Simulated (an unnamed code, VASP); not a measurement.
## ScRu3 in VASP and in the unnamed code

```xyz
4
Lattice="3.9263 0.0000 0.0000 0.0000 3.9263 0.0000 0.0000 0.0000 3.9263" Properties=species:S:1:pos:R:3 pbc="T T T"
Sc    0.0000    0.0000    0.0000
Ru    0.0000    1.9631    1.9631
Ru    1.9631    0.0000    1.9631
Ru    1.9631    1.9631    0.0000
```

Alike in both runs: functional PBE; k mesh 12 × 12 × 12; occupations gaussian, width 0.1 eV; collinear spin.

The unnamed code relaxed the structure, and its values are those at the end. VASP's run is a single point on that final structure, the one shown.

```csv
,VASP,unnamed code
version,VASP 6.6.1,unnamed code
potentials or method,"VASP PAW PBE potentials, release 64 (Sc_sv, Ru_pv)","scalar-relativistic, plane waves, PAW"
plane-wave cutoff (eV),500,420
valence electrons in the cell,53,59
```

VASP gave:

| Item | Value |
| --- | --- |
| gap on the k mesh at the Fermi level (eV) | none |
| pressure (GPa) | 0.2 |
| net moment per atom (μB) | 0.00 |

Q: What did the unnamed code give for the same quantities?

A: gap on the k mesh at the Fermi level (eV): none; pressure (GPa): 0.0; net moment per atom (μB): 0.00.

A gap of «none» marks a metal or a gap that the smearing closes. VASP's potentials hold 53 valence electrons a cell and the unnamed code's 59, so a difference there can come from the potentials and not from the codes. The unnamed code's warnings: seeded moment not kept.

Run times:

|  | VASP | unnamed code |
| --- | --- | --- |
| wall time | not given | 123 s |
| run on | 1 core | 1 thread |
| processor | Intel Xeon Platinum 8488C (Sapphire Rapids) | Arm Neoverse V1 |
| launch command | `mpirun -np 1 vasp_std > vasp.out` | `dft run input.yaml --threads 1 --pin off --max-ram 2560MiB --backend cpu --events-out ev --progress --plain --runs-dir out` |

Each run was timed once on a host shared with other jobs, which can slow it. The unnamed code's time covers its whole relaxation, of 4 steps. The unnamed code was a development build. These times show the scale of the cost.
